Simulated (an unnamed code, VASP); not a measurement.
# One calculation of Pt, two programs

```
Pt
1.0
    -1.58422    1.58422    1.58422
     1.58422   -1.58422    1.58422
     1.58422    1.58422   -1.58422
Pt
1
Direct
  0.00000 0.00000 0.00000
```

Alike in both runs: task relaxation of cell and atoms; functional HSE06; k mesh 6 × 6 × 6; occupations fermi-dirac, width 0.05 eV; no spin polarisation.

|  | VASP | unnamed code |
| --- | --- | --- |
| version | VASP 6.6.1 | unnamed code |
| potentials or method | VASP PAW PBE potentials, release 64 (Pt) | unnamed-code PAW |
| plane-wave cutoff (eV) | 600 | 420 |
| valence electrons in the cell | 10 | 18 |

```tsv
	VASP	unnamed code	unnamed code less VASP
gap on the k mesh at the Fermi level, each at its own relaxed structure (eV)	none	none	-
relaxed volume (Å³/atom)	15.35	15.32	-0.030
relaxed length of the cell vector where the two differ most in proportion (Å)	2.712	2.710	-0.0018
```

A gap of «none» marks a metal or a gap that the smearing closes. VASP's potentials hold 10 valence electrons a cell and the unnamed code's 18, so a difference there can come from the potentials and not from the codes.

The k mesh is coarse, so the values compare programs but aren't converged. Neither program's run includes spin-orbit coupling. Noted on the unnamed code's run: the plane-wave basis is chosen anew once the cell has moved, so the energies of steps on either side of that aren't comparable.

How long it took:

|  | VASP | unnamed code |
| --- | --- | --- |
| wall time | not given | 42 s |
| run on | 1 core | 2 threads |
| processor | AMD EPYC 7R43 (Zen 3) | AMD EPYC 7R13 (Zen 3) |
| GPUs | none | 1 NVIDIA H100 GPU |
| launch command | `mpirun -np 1 vasp_std > vasp.out` | not recorded |

Each run was timed once on a host shared with other jobs, which can slow it. The unnamed code's time covers its whole relaxation, of 5 steps. The unnamed code was a development build. These times show the scale of the cost.
